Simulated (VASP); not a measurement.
# WS2 (P6_3/mmc) in VASP: a series of runs

WS2 is run at these levels: RPBE, PBE; tasks: single point.

Everything below comes from runs of VASP 6.6.1. Logs are shortened: lines on timing, memory, paths and dates and some standing lists are left out, and cuts for length are marked.

## Step 1: The cell of the first run

It takes space group P6_3/mmc (No. 194, hexagonal). Conventional cell: a = 3.180 Å, b = 3.180 Å, c = 12.500 Å, α = 90.00°, β = 90.00°, γ = 120.00°. W (site symmetry -6m2) has 6 S at 2.41 Å and 6 W at 3.18 Å within 3.2 Å. Within 3.2 Å of S (site symmetry 3m) lie 3 W at 2.41 Å and 7 S at 3.12 to 3.18 Å.

## Step 2: Single point, RPBE

INCAR

```
SYSTEM = WS2
ALGO     = Normal         ! electronic algorithm
EDIFF    = 1E-7           ! SCF threshold, eV
ENCUT    = 520            ! plane-wave cutoff, eV
GGA      = RP             ! functional
ISIF     = 2              ! what is computed and relaxed
ISMEAR   = -1             ! smearing method
LASPH    = .True.         ! aspherical terms in the spheres
LCHARG   = .False.        ! write CHGCAR
LREAL    = .False.        ! projectors in reciprocal space
LWAVE    = .False.        ! write WAVECAR
NBANDS   = 35             ! bands
NELM     = 80             ! most SCF steps
PREC     = Accurate       ! precision mode
SIGMA    = 0.05           ! smearing width, eV
```

KPOINTS

```
k-points
0
Gamma
  10 10 3
  0 0 0
```

POSCAR

```
WS2
1.0
    3.1800000000      0.0000000000      0.0000000000
   -1.5900000000      2.7539607840      0.0000000000
    0.0000000000      0.0000000000     12.5000000000
W S
2 4
Direct
    0.6666666667      0.3333333333      0.7500000000
    0.3333333333      0.6666666667      0.2500000000
    0.6666666667      0.3333333333      0.3750000000
    0.3333333333      0.6666666667      0.8750000000
    0.6666666667      0.3333333333      0.1250000000
    0.3333333333      0.6666666667      0.6250000000
```

Potentials or basis: VASP PAW PBE potentials, release 64 (W_sv, S).

On the command line:

```bash
> cat potpaw_PBE.64/W_sv/POTCAR potpaw_PBE.64/S/POTCAR > POTCAR
> mpirun -np 1 vasp_std > vasp.out
```

OUTCAR:

```text
SYSTEM = WS2
   EDIFF = 1E-7
   ENCUT = 520
   GGA = RP
   ISIF = 2
   ISMEAR = -1
   LASPH = .True.
   LREAL = .False.
   NELM = 80
   PREC = Accurate

 ion  position               nearest neighbor table
   1  0.667  0.333  0.750-   4 2.41   6 2.41   4 2.41   6 2.41   4 2.41   6 2.41
   2  0.333  0.667  0.250-   3 2.41   5 2.41   3 2.41   5 2.41   3 2.41   5 2.41
   3  0.667  0.333  0.375-   2 2.41   2 2.41   2 2.41
   4  0.333  0.667  0.875-   1 2.41   1 2.41   1 2.41
   5  0.667  0.333  0.125-   2 2.41   2 2.41   2 2.41
   6  0.333  0.667  0.625-   1 2.41   1 2.41   1 2.41

  LATTYP: Found a hexagonal cell.
 ALAT       =     3.1800000000
 C/A-ratio  =     3.9308176101

  Lattice vectors:

 A1 = (   3.1800000000,   0.0000000000,   0.0000000000)
 A2 = (  -1.5900000000,   2.7539607840,   0.0000000000)
 A3 = (   0.0000000000,   0.0000000000,  12.5000000000)

Analysis of symmetry for initial positions (statically):
=====================================================================
 Subroutine PRICEL returns:
 Original cell was already a primitive cell.

 Routine SETGRP: Setting up the symmetry group for a
 hexagonal supercell.

 Subroutine GETGRP returns: Found 24 space group operations
 (whereof 12 operations were pure point group operations)
 out of a pool of 24 trial point group operations.

The static configuration has the point symmetry D_3d.
 The point group associated with its full space group is D_6h.

Analysis of symmetry for dynamics (positions and initial velocities):
=====================================================================
 Subroutine PRICEL returns:
 Original cell was already a primitive cell.

 Routine SETGRP: Setting up the symmetry group for a
 hexagonal supercell.

 Subroutine GETGRP returns: Found 24 space group operations
 (whereof 12 operations were pure point group operations)
 out of a pool of 24 trial point group operations.

The dynamic configuration has the point symmetry D_3d.
 The point group associated with its full space group is D_6h.

 Subroutine INISYM returns: Found 24 space group operations
 (whereof 12 operations are pure point group operations),
 and found     1 'primitive' translations

----------------------------------------------------------------------------------------

                                     Primitive cell

  volume of cell :     109.4699

  direct lattice vectors                    reciprocal lattice vectors
     3.180000000  0.000000000  0.000000000     0.314465409  0.181556688  0.000000000
    -1.590000000  2.753960784  0.000000000     0.000000000  0.363113377  0.000000000
     0.000000000  0.000000000 12.500000000     0.000000000  0.000000000  0.080000000

  length of vectors
     3.180000000  3.180000000 12.500000000     0.363113377  0.363113377  0.080000000

  position of ions in fractional coordinates (direct lattice)
     0.666666667  0.333333333  0.750000000
     0.333333333  0.666666667  0.250000000
     0.666666667  0.333333333  0.375000000
     0.333333333  0.666666667  0.875000000
     0.666666667  0.333333333  0.125000000
     0.333333333  0.666666667  0.625000000

  ion indices of the primitive-cell ions
   primitive index   ion index
                 1           1
                 2           2
                 3           3
                 4           4
                 5           5
                 6           6

----------------------------------------------------------------------------------------

 KPOINTS: k-points

Automatic generation of k-mesh.
 Grid dimensions read from file:
 generate k-points for:   10   10    3

 Generating k-lattice:

  Cartesian coordinates                     Fractional coordinates (reciprocal lattice)
     0.031446541  0.018155669  0.000000000     0.100000000  0.000000000  0.000000000
     0.000000000  0.036311338  0.000000000     0.000000000  0.100000000  0.000000000
     0.000000000  0.000000000  0.026666667     0.000000000  0.000000000  0.333333333

  Length of vectors
     0.036311338  0.036311338  0.026666667

  Shift w.r.t. Gamma in fractional coordinates (k-lattice)
     0.000000000  0.000000000  0.000000000

 Subroutine IBZKPT returns following result:
 ===========================================

 Found     28 irreducible k-points:

 Following reciprocal coordinates:
            Coordinates               Weight
  0.000000  0.000000  0.000000      1.000000
  0.100000  0.000000  0.000000      6.000000
  0.200000  0.000000  0.000000      6.000000
  0.300000 -0.000000  0.000000      6.000000
  0.400000  0.000000  0.000000      6.000000
  0.500000  0.000000  0.000000      3.000000
[... 16 lines left out ...]
  0.300000  0.100000  0.333333     24.000000
  0.400000  0.100000  0.333333     24.000000
 [... further k-points ...]
   k-points           NKPTS =     28   k-points in BZ     NKDIM =     28   number of bands    NBANDS=     35
   number of dos      NEDOS =    301   number of ions     NIONS =      6
   total plane-waves  NPLWV =  55296
   dimension x,y,z NGX =    24 NGY =   24 NGZ =   96
   dimension x,y,z NGXF=    48 NGYF=   48 NGZF=  192
   ions per type =               2   4
   NGX,Y,Z   is equivalent  to a cutoff of  12.55, 12.55, 12.77 a.u.
   NGXF,Y,Z  is equivalent  to a cutoff of  25.09, 25.09, 25.54 a.u.
 SYSTEM =  WS2
   PREC   = accura    normal or accurate (medium, high low for compatibility)
   ISTART =      0    job   : 0-new  1-cont  2-samecut
   ICHARG =      2    charge: 1-file 2-atom 10-const
   ISPIN  =      1    spin polarized calculation?
   LNONCOLLINEAR =      F non collinear calculations
   LSORBIT =      F    spin-orbit coupling
   LASPH  =      T    aspherical Exc in radial PAW
   ENCUT  =  520.0 eV  38.22 Ry    6.18 a.u.   5.91  5.91 23.24*2*pi/ulx,y,z
   NELM   =     80;   NELMIN=  2; NELMDL= -5     # of ELM steps
   EDIFF  = 0.1E-06   stopping-criterion for ELM
   LREAL  =      F    real-space projection
   EDIFFG = 0.1E-05   stopping-criterion for IOM
   NSW    =      0    number of steps for IOM
   IBRION =     -1    ionic relax: 0-MD 1-quasi-New 2-CG
   NFREE  =      0    steps in history (QN), initial steepest desc. (CG)
   ISIF   =      2    stress and relaxation
   ISYM   =      2    0-nonsym 1-usesym 2-fastsym
   POTIM  = 0.5000    time-step for ionic-motion
   TEBEG  =    0.0;   TEEND  =   0.0 temperature during run
   PSTRESS=    0.0 pullay stress
   NELECT =      52.0000    total number of electrons
   NUPDOWN=      -1.0000    fix difference up-down
   EMIN   =  10.00;   EMAX   =-10.00  energy-range for DOS
   EFERMI =   0.00;   METHOD = LEGACY
   ISMEAR =    -1;   SIGMA  =   0.05  broadening in eV -4-tet -1-fermi 0-gaus
   EFERMI_NEDOS =   21; number of points for ismear=-14 and -15
   IALGO  =     38    algorithm
   IMIX   =      4    mixing-type and parameters
     AMIX     =   0.40;   BMIX     =  1.00
     AMIX_MAG =   1.60;   BMIX_MAG =  1.00
  volume/ion in A,a.u.               =      18.24       123.12
  Fermi-wavevector in a.u.,A,eV,Ry     =   1.277353  2.413847 22.199688  1.631631
  Thomas-Fermi vector in A             =   2.409958
   LORBIT       =      0    0 simple, 1 ext, 2 COOP (PROOUT), +10 PAW based schemes
   GGA     = RP    functional components
   LHFCALC =     F    Hartree Fock is set to
   AEXX    =    0.0000 exact exchange contribution
   IVDW    =     0    specifies the selected vdW correction
   LEPSILON=     F    determine dielectric tensor
   LRPA    =     F    only Hartree local field effects (RPA)
 non-spin polarized calculation
  energy-cutoff  :      520.00
  volume of cell :      109.47
 maximum number of plane-waves:      2976
 NGX is ok and might be reduce to    24

 number of electron      52.0000006 magnetization

 Free energy of the ion-electron system (eV)
  ---------------------------------------------------
  ext. energy  EPLUGINS =         0.00000000
  ---------------------------------------------------
  free energy    TOTEN  =       -44.73928211 eV

  energy without entropy =      -44.73928187  energy(sigma->0) =      -44.73928199

 E-fermi :   7.7420     XC(G=0): -10.6186

 val. band max:        7.2077620829   @ k =   0.0000   0.0000   0.0000
 cond. band min:       8.3962308760   @ k =   0.2000   0.2000   0.0000
 fundamental gap:      1.1884687931
 Fermi energy:         7.7419876063

 k-point     1 :       0.0000    0.0000    0.0000
  band No.  band energies     occupation
      1     -67.4476      2.00000
      2     -67.4475      2.00000
      3     -31.6792      2.00000
      4     -31.6792      2.00000
      5     -31.5342      2.00000
      6     -31.5342      2.00000
[... 27 lines left out ...]
     34       9.7174      0.00000
     35      11.9106      0.00000

 k-point     2 :       0.1000    0.0000    0.0000
  band No.  band energies     occupation
      1     -67.4459      2.00000
      2     -67.4459      2.00000
      3     -31.6734      2.00000
      4     -31.6733      2.00000
      5     -31.5668      2.00000
      6     -31.5668      2.00000
[... 27 lines left out ...]
     34       9.8031      0.00000
     35      12.6429      0.00000

 k-point     3 :       0.2000    0.0000    0.0000
  band No.  band energies     occupation
      1     -67.4417      2.00000
      2     -67.4417      2.00000
      3     -31.6579      2.00000
      4     -31.6579      2.00000
      5     -31.6515      2.00000
      6     -31.6514      2.00000
[... 27 lines left out ...]
     34      10.4735      0.00000
     35      13.8404      0.00000
[... 723 lines left out ...]
 k-point    23 :       0.3000    0.1000    0.3333
  band No.  band energies     occupation
      1     -67.4336      2.00000
      2     -67.4336      2.00000
      3     -31.7975      2.00000
      4     -31.7975      2.00000
      5     -31.6281      2.00000
      6     -31.6281      2.00000
[... 27 lines left out ...]
     34      11.4378      0.00000
     35      13.2563      0.00000

 k-point    24 :       0.4000    0.1000    0.3333
  band No.  band energies     occupation
      1     -67.4307      2.00000
      2     -67.4307      2.00000
      3     -31.8502      2.00000
      4     -31.8502      2.00000
      5     -31.6309      2.00000
      6     -31.6309      2.00000
[... 27 lines left out ...]
     34      11.2961      0.00000
     35      12.2239      0.00000

 [... further k-points ...]

------------------------ aborting loop because EDIFF is reached ----------------------------------------

  FORCE on cell =-STRESS in cart. coord.  units (eV):
  Direction    XX          YY          ZZ          XY          YZ          ZX
  --------------------------------------------------------------------------------------
  -------------------------------------------------------------------------------------
  Total        2.8688386      2.8688386      4.1835579     -0.0000000      0.0000000      0.0000000
  in kB       41.9876730     41.9876730     61.2296084     -0.0000000      0.0000000      0.0000000
  external PRESSURE =      48.4016515 kB  Pullay stress =       0.0000000 kB

 VOLUME and BASIS-vectors are now :
 -----------------------------------------------------------------------------
  energy-cutoff  :      520.00
  volume of cell :      109.47
      direct lattice vectors                 reciprocal lattice vectors
     3.180000000  0.000000000  0.000000000     0.314465409  0.181556688  0.000000000
    -1.590000000  2.753960784  0.000000000     0.000000000  0.363113377  0.000000000
     0.000000000  0.000000000 12.500000000     0.000000000  0.000000000  0.080000000

 POSITION                                       TOTAL-FORCE (eV/Angst)
 -----------------------------------------------------------------------------------
      1.59000      0.91799      9.37500         0.000000      0.000000      0.000000
     -0.00000      1.83597      3.12500        -0.000000     -0.000000      0.000000
      1.59000      0.91799      4.68750         0.000000      0.000000      0.201647
     -0.00000      1.83597     10.93750        -0.000000      0.000000      0.201647
      1.59000      0.91799      1.56250         0.000000     -0.000000     -0.201647
     -0.00000      1.83597      7.81250        -0.000000     -0.000000     -0.201647
 -----------------------------------------------------------------------------------
    total drift:                               -0.000000      0.000000     -0.000000

  FREE ENERGIE OF THE ION-ELECTRON SYSTEM (eV)
  ---------------------------------------------------
  free  energy   TOTEN  =       -44.7392821120 eV

  energy  without entropy=      -44.7392818715  energy(sigma->0) =      -44.73928199
```

Run time: 80 s. Hardware: 1 thread of Intel Xeon Platinum 8259CL at 2.50GHz (Skylake/Cascade Lake), shared host; peak memory 0.26 GiB.

What came out:

| Quantity | Value |
| --- | --- |
| Free energy | -44.7393 eV |
| Pressure | 4.8 GPa |
| Largest force | 0.202 eV/Å |
| Band gap on the k mesh | 1.19 eV (least direct gap 2.09 eV) |

Forces on the atoms (eV/Å):
```
W    0.000  0.000  0.000
W    0.000  0.000  0.000
S    0.000  0.000  0.202
S    0.000  0.000  0.202
S    0.000  0.000 -0.202
S    0.000  0.000 -0.202
```

Caveat: the cell stands under pressure; the PAW data sets were made with another functional, which shifts forces and pressure a little; spin-orbit coupling is left out, which moves the levels of the heavy elements; this functional lacks dispersion, which binds layers or chains, so the pressure and a relaxed spacing across them are unreliable.

## Step 3: Single point, PBE

This run uses another cell than the first one, of 18.61 Å³/atom.

INCAR

```
ALGO = Normal
EDIFF = 1E-6
ENCUT = 520
GGA = PE
ISIF = 2
ISMEAR = -1
LASPH = True
LCHARG = True
LELF = True
LREAL = False
LVHAR = True
LWAVE = False
NBANDS = 35
NELM = 60
PREC = Accurate
SIGMA = 0.05
```

KPOINTS

```
k-points
0
Gamma
  10 10 3
```

POSCAR: that of step 2 with these lines changed.

```diff
@@ -2,5 +2,5 @@
 1.0
-    3.1800000000      0.0000000000      0.0000000000
-   -1.5900000000      2.7539607840      0.0000000000
-    0.0000000000      0.0000000000     12.5000000000
+    3.2010602164      0.0000000000      0.0000000000
+   -1.6005301082      2.7721994664      0.0000000000
+    0.0000000000      0.0000000000     12.5827838695
 W S
```

Potentials or basis: VASP PAW PBE potentials, release 64 (W_sv, S).

On the command line:

```bash
> cat potpaw_PBE.64/W_sv/POTCAR potpaw_PBE.64/S/POTCAR > POTCAR
> mpirun -np 1 vasp_std > vasp.out
```

OUTCAR:

```text
EDIFF = 1E-6
   ENCUT = 520
   GGA = PE
   ISIF = 2
   ISMEAR = -1
   LASPH = True
   LREAL = False
   NELM = 60
   PREC = Accurate

 ion  position               nearest neighbor table
   1  0.667  0.333  0.750-   4 2.43   6 2.43   4 2.43   6 2.43   4 2.43   6 2.43
   2  0.333  0.667  0.250-   3 2.43   5 2.43   3 2.43   5 2.43   3 2.43   5 2.43
   3  0.667  0.333  0.375-   2 2.43   2 2.43   2 2.43
   4  0.333  0.667  0.875-   1 2.43   1 2.43   1 2.43
   5  0.667  0.333  0.125-   2 2.43   2 2.43   2 2.43
   6  0.333  0.667  0.625-   1 2.43   1 2.43   1 2.43

[... 1120 lines left out ...]
  -------------------------------------------------------------------------------------
  Total       -0.9565186     -0.9565186      0.1113046      0.0000000      0.0000000      0.0000000
  in kB      -13.7248921    -13.7248921      1.5970877      0.0000000      0.0000000      0.0000000
  external PRESSURE =      -8.6175655 kB  Pullay stress =       0.0000000 kB

 VOLUME and BASIS-vectors are now :
 -----------------------------------------------------------------------------
  energy-cutoff  :      520.00
  volume of cell :      111.66
      direct lattice vectors                 reciprocal lattice vectors
     3.201060216  0.000000000  0.000000000     0.312396498  0.180362202  0.000000000
    -1.600530108  2.772199466  0.000000000     0.000000000  0.360724404  0.000000000
     0.000000000  0.000000000 12.582783870     0.000000000  0.000000000  0.079473669

 POSITION                                       TOTAL-FORCE (eV/Angst)
 -----------------------------------------------------------------------------------
      1.60053      0.92407      9.43709        -0.000000      0.000000      0.000000
     -0.00000      1.84813      3.14570         0.000000     -0.000000      0.000000
      1.60053      0.92407      4.71854         0.000000      0.000000     -0.207153
     -0.00000      1.84813     11.00994        -0.000000      0.000000     -0.207153
      1.60053      0.92407      1.57285        -0.000000      0.000000      0.207153
     -0.00000      1.84813      7.86424        -0.000000     -0.000000      0.207153
 -----------------------------------------------------------------------------------
    total drift:                               -0.000000      0.000000     -0.000000

  FREE ENERGIE OF THE ION-ELECTRON SYSTEM (eV)
  ---------------------------------------------------
  free  energy   TOTEN  =       -47.2911517749 eV

  energy  without entropy=      -47.2911514254  energy(sigma->0) =      -47.29115160
```

OSZICAR:

```text
N       E                     dE             d eps       ncg     rms          rms(c)
DAV:   1     0.509702237904E+03    0.50970E+03   -0.28443E+04  2168   0.147E+03
DAV:   2    -0.159691394904E+02   -0.52567E+03   -0.50488E+03  2262   0.404E+02
DAV:   3    -0.492633707218E+02   -0.33294E+02   -0.32735E+02  2408   0.961E+01
DAV:   4    -0.501191405911E+02   -0.85577E+00   -0.85103E+00  2401   0.161E+01
DAV:   5    -0.501370842178E+02   -0.17944E-01   -0.17929E-01  2359   0.247E+00    0.360E+01
DAV:   6    -0.476766163853E+02    0.24605E+01   -0.90524E+00  2241   0.200E+01    0.155E+01
DAV:   7    -0.474378202667E+02    0.23880E+00   -0.26915E+00  2154   0.870E+00    0.662E+00
DAV:   8    -0.472908054868E+02    0.14701E+00   -0.38990E-01  2260   0.432E+00    0.202E+00
DAV:   9    -0.472935944393E+02   -0.27890E-02   -0.49727E-02  2347   0.115E+00    0.107E+00
DAV:  10    -0.472916421190E+02    0.19523E-02   -0.23748E-02  2292   0.992E-01    0.395E-01
DAV:  11    -0.472911420405E+02    0.50008E-03   -0.42148E-03  2185   0.395E-01    0.187E-01
DAV:  12    -0.472911183649E+02    0.23676E-04   -0.18295E-04  2269   0.770E-02    0.644E-02
DAV:  13    -0.472911491084E+02   -0.30743E-04   -0.31037E-05  2139   0.312E-02    0.479E-02
DAV:  14    -0.472911520357E+02   -0.29273E-05   -0.18475E-05  2129   0.244E-02    0.253E-02
DAV:  15    -0.472911517749E+02    0.26077E-06   -0.33437E-06  2069   0.121E-02
   1 F= -.47291152E+02 E0= -.47291152E+02  d E =-.349504E-06
```

stdout:

```text
POSCAR found type information on POSCAR W S
 POSCAR found :  2 types and       6 ions
 scaLAPACK will be used
 LDA part: xc-table for (Slater+PW92), standard interpolation
 POSCAR, INCAR and KPOINTS ok, starting setup
 FFT: planning ... GRIDC
 FFT: planning ... GRID_SOFT
 FFT: planning ... GRID
 WAVECAR not read
 entering main loop
```

Wall time 82 s (1 thread of Intel Xeon Platinum 8259CL at 2.50GHz (Skylake/Cascade Lake), shared host); peak memory 0.27 GiB.

What came out:

* Free energy: -47.2912 eV
* Pressure: -0.9 GPa
* Largest force: 0.207 eV/Å
* Band gap on the k mesh: 1.15 eV (least direct gap 2.03 eV)

Forces on the atoms (eV/Å):
```
W    0.000  0.000  0.000
W    0.000  0.000  0.000
S    0.000  0.000 -0.207
S    0.000  0.000 -0.207
S    0.000  0.000  0.207
S    0.000  0.000  0.207
```

Caveat: spin-orbit coupling is left out, which moves the levels of the heavy elements; this functional lacks dispersion, which binds layers or chains, so the pressure and a relaxed spacing across them are unreliable.

(Continued in part 2 of 2.)
